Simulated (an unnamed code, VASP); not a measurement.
**Two plane-wave programs on CoSi2**

Contents of INCAR:

```
SYSTEM = CoSi2
  PREC = Accurate
  ENCUT = 600
  EDIFF = 1E-6
  ISMEAR = 0
  SIGMA = 0.15
  LREAL = .FALSE.
  LASPH = .TRUE.
  NELM = 120
  ALGO = Normal
  ISIF = 2
  LWAVE = .FALSE.
  LCHARG = .TRUE.
  GGA = PS
  LELF = .TRUE.
  LVHAR = .TRUE.
  NBANDS = 16
  GGA_COMPAT = .FALSE.
```

File KPOINTS:

```
Automatic mesh
0
G
  14 14 14
  0 0 0
```

POSCAR

```
CoSi2
1.0
    0.0000000000      2.6563531747      2.6563531747
    2.6563531747      0.0000000000      2.6563531747
    2.6563531747      2.6563531747      0.0000000000
Co Si
1 2
Direct
    0.0134013711     -0.0134013711     -0.0134013711
    0.2164954190      0.2835045810      0.2446166797
    0.7553833203      0.7446166797      0.7835045810
```

Input for the unnamed code:

```yaml
crystal:
  lattice:
    - [0.0, 2.6563531747, 2.6563531747]
    - [2.6563531747, 0.0, 2.6563531747]
    - [2.6563531747, 2.6563531747, 0.0]
  atoms:
    - { symbol: Co, position: [0.0134013711, -0.0134013711, -0.0134013711] }
    - { symbol: Si, position: [0.216495419, 0.283504581, 0.2446166797] }
    - { symbol: Si, position: [0.7553833203, 0.7446166797, 0.783504581] }
basis:
  ecutwfc: 520.0
kpoints:
  mp_grid: { grid: [14, 14, 14] }
hamiltonian:
  xc: pbesol
  pseudopotentials: { kind: paw, paw: { folder: soft_1 } }
scf:
  occupations: { method: gaussian, width: 0.15 }
output:
  forces: true
  stress: true
  eigenvalues: true
```

Change from the starting cell: mode 4 frozen in at -0.075 Å and mode 8 at -0.103 Å (largest displacements).

Alike in both runs: task single point; functional PBEsol; k mesh 14 × 14 × 14; occupations gaussian, width 0.15 eV; no spin polarisation.

|  | VASP | unnamed code |
| --- | --- | --- |
| version | VASP 6.6.1 | unnamed code |
| potentials or method | VASP PAW PBE potentials, release 64 (Co, Si) | scalar-relativistic, plane waves, PAW |
| plane-wave cutoff (eV) | 600 | 520 |
| valence electrons in the cell | 17 | 25 |

The unnamed code gave:

```
gap on the k mesh at the Fermi level (eV)                     : none
pressure (GPa)                                                : 3.8
traceless stress, the component that is largest in VASP (GPa) : 8.47
rms of the force components (eV/Å)                            : 1.041
```

What did VASP give for the same quantities?

gap on the k mesh at the Fermi level (eV): none; pressure (GPa): 3.8; traceless stress, the component that is largest in VASP (GPa): 8.54; rms of the force components (eV/Å): 1.053.

VASP's potentials were made for PBE, not for PBEsol, and the unnamed code warns of the same on its side. Atom by atom the forces differ by 0.013 eV/Å (rms over components). A gap of «none» marks a metal or a gap that the smearing closes. The functional is the same, so the differences come from potentials, cutoffs and numerics. VASP's potentials hold 17 valence electrons a cell and the unnamed code's 25, so a difference there can come from the potentials and not from the codes.

Run times:

|  | unnamed code | VASP |
| --- | --- | --- |
| wall time | 58 s | not given |
| run on | 2 threads | 1 core |
| processor | Arm Neoverse N1 | virtual AMD Turin |
| launch command | `dft run input.yaml --threads 2 --pin off --max-ram 4096MiB --backend cpu --events-out ev --progress --plain --runs-dir out` | `mpirun -np 1 vasp_std > vasp.out` |

Each run was timed once on a shared host, so it is rough. A run may also have computed things that aren't shown. The unnamed code was a development build. These times show the scale of the cost.
